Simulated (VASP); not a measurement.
Here is a VASP 6.6.1 calculation.

Contents of POSCAR:

```
Ti
1.0
    3.2517897444      0.0000000000      0.0000000000
    0.0000000000      3.2517897444      0.0000000000
    0.0000000000      0.0000000000     17.7553692333
Ti
7
Direct
    0.5000000000      0.5000000000      0.2252839661
    0.0000000000      0.0000000000      0.3168559774
    0.5000000000      0.5000000000      0.4084279887
    0.0000000000      0.0000000000      0.5000000000
    0.5000000000      0.5000000000      0.5915720113
    0.0000000000      0.0000000000      0.6831440226
    0.5000000000      0.5000000000      0.7747160339
```

The input INCAR.step1:

```
PREC = Accurate
ENCUT = 520
ISMEAR = 0
SIGMA = 0.1
LREAL = False
LASPH = True
NELM = 100
NBANDS = 51
GGA = PE
ALGO = Normal
EDIFF = 1E-4
LWAVE = True
LCHARG = False
```

The input INCAR.step2:

```
PREC = Accurate
ENCUT = 520
EDIFF = 1E-6
ISMEAR = 0
SIGMA = 0.1
LREAL = False
LASPH = True
NELM = 100
ALGO = Normal
ISIF = 2
LWAVE = False
LCHARG = False
METAGGA = R2SCAN
LMIXTAU = True
NBANDS = 51
ISTART = 1
```

File KPOINTS:

```
regular mesh
0
Gamma
  11 11 1
```

Potentials or basis: VASP PAW PBE potentials, release 64 (Ti_sv).

Run with:

```sh
$ cat potpaw_PBE.64/Ti_sv/POTCAR > POTCAR
$ cp INCAR.step1 INCAR
$ mpirun -np 1 vasp_std > vasp.out
$ cp INCAR.step2 INCAR
$ mpirun -np 1 vasp_std > vasp.out
```

Problem. Predict the band gap on the k mesh.

Solution. Zero (bands 42 and 43 overlap by 1.39 eV).

Problem. Predict the largest force.

Solution. 0.456 eV/Å.

Forces in eV/Å, atoms in the order of the input:
```
Ti   0.000  0.000  0.456
Ti   0.000  0.000 -0.440
Ti   0.000  0.000 -0.003
Ti   0.000  0.000  0.000
Ti   0.000  0.000  0.003
Ti   0.000  0.000  0.440
Ti   0.000  0.000 -0.456
```

Caveat: there is no dipole correction, which matters where the two faces differ; the PAW data sets were made with another functional, which shifts forces and pressure a little.

Cost: the r2SCAN single point behind this (7 atoms in its input) needed 29 min of wall time on one MPI rank of Intel Xeon 8259CL. The host was shared with other jobs, which can slow a run.
